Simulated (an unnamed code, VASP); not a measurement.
**One calculation of Si3N4, two programs**

```
Si N
1.0
     0.00000    3.84544    3.84544
     3.84544    0.00000    3.84544
     3.84544    3.84544    0.00000
Si N
6 8
Direct
  0.62500 0.62500 0.12500
  0.62500 0.12500 0.62500
  0.12500 0.62500 0.62500
  0.62500 0.62500 0.62500
  0.25000 0.25000 0.25000
  0.00000 0.00000 0.00000
  0.86757 0.86757 0.86757
  0.85271 0.38243 0.38243
  0.38243 0.38243 0.85271
  0.38243 0.85271 0.38243
  0.86757 0.86757 0.39729
  0.86757 0.39729 0.86757
  0.38243 0.38243 0.38243
  0.39729 0.86757 0.86757
```

Alike in both runs: functional LDA; k mesh 6 × 6 × 6; occupations gaussian, width 0.02 eV; no spin polarisation.

The unnamed code relaxed the structure, and its values are those at the end. VASP's run is a single point on that final structure, the one shown.

|  | VASP | unnamed code |
| --- | --- | --- |
| version | VASP 6.6.1 | unnamed code |
| potentials or method | VASP PAW LDA potentials, release 64 (Si, N), cutoff 520 eV | scalar-relativistic, plane waves, PAW |
| valence electrons in the cell | 64 | 64 |

```csv
,VASP,unnamed code,unnamed code less VASP
gap on the k mesh at the Fermi level (eV),3.35,3.36,+0.011
least direct gap on the mesh (eV),3.38,3.39,+0.013
pressure (GPa),0.7,0.0,-0.74
rms of the force components (eV/Å),0.006,0.000,-0.0060
```

LDA's correlation is that of Perdew and Zunger in VASP and of Perdew and Wang (1992) in the unnamed code.

Time and hardware:

|  | unnamed code | VASP |
| --- | --- | --- |
| wall time | 6 s | not given |
| run on | 8 threads | 1 core |
| processor | Intel Xeon Platinum 8175M (Skylake/Cascade Lake) | Intel Xeon Platinum 8488C (Sapphire Rapids) |
| launch command | `dft run input.yaml --threads 8 --pin off --max-ram 22528MiB --backend cpu --events-out ev --progress --plain --runs-dir out` | `mpirun -np 1 vasp_std > vasp.out` |

Each time is that of a single run on a shared host, so it is rough. The unnamed code's time covers its whole relaxation, of 4 steps. The unnamed code was a development build.
